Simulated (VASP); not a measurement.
A run of VASP 6.6.1 is set up as follows.

Contents of INCAR:

```
SYSTEM = Li2AlO
ALGO     = Normal         ! electronic algorithm
EDIFF    = 1E-6           ! SCF threshold, eV
ENCUT    = 750            ! plane-wave cutoff, eV
GGA      = PE             ! functional
GGA_COMPAT= .FALSE.      
ISIF     = 2              ! what is computed and relaxed
ISMEAR   = 0              ! smearing method
LASPH    = .TRUE.         ! aspherical terms in the spheres
LCHARG   = .TRUE.         ! write CHGCAR
LELF     = .TRUE.         ! ELF
LREAL    = .FALSE.        ! projectors in reciprocal space
LVHAR    = .TRUE.       
LWAVE    = .FALSE.        ! write WAVECAR
NBANDS   = 16             ! bands
NELM     = 120            ! most SCF steps
PREC     = Accurate       ! precision mode
SIGMA    = 0.2            ! smearing width, eV
```

Contents of KPOINTS:

```
k-points
0
G
  6 6 5
  0 0 0
```

File POSCAR:

```
Li2AlO
1.0
    2.5767729727     -4.4569534676      0.0000000000
    2.5767729727      4.4569534676      0.0000000000
    0.0000000000      0.0000000000      3.5181704116
Li Al O
2 1 1
Direct
    0.8333475373      0.1666524627      0.5000000000
    0.1666524627      0.8333475373      0.5000000000
    0.5000000000      0.5000000000      0.5000000000
    0.5000000000      0.5000000000      0.0000000000
```

Potentials or basis: VASP PAW PBE potentials, release 64 (Li_sv, Al, O).

Run with:

```console
$ cat potpaw_PBE.64/Li_sv/POTCAR potpaw_PBE.64/Al/POTCAR potpaw_PBE.64/O/POTCAR > POTCAR
$ mpirun -np 1 vasp_std > vasp.out
```

(1) Predict the pressure.

(2) Estimate the band gap on the k mesh.

Answers

(1) 0.4 GPa.

(2) zero (an odd number of electrons rules out a gap without spin polarisation).

Cost: the PBE single point behind this (4 atoms in its input) took 2.1 min of wall time on one MPI rank of Intel Xeon 8481C. The host was shared with other jobs, which can slow a run.
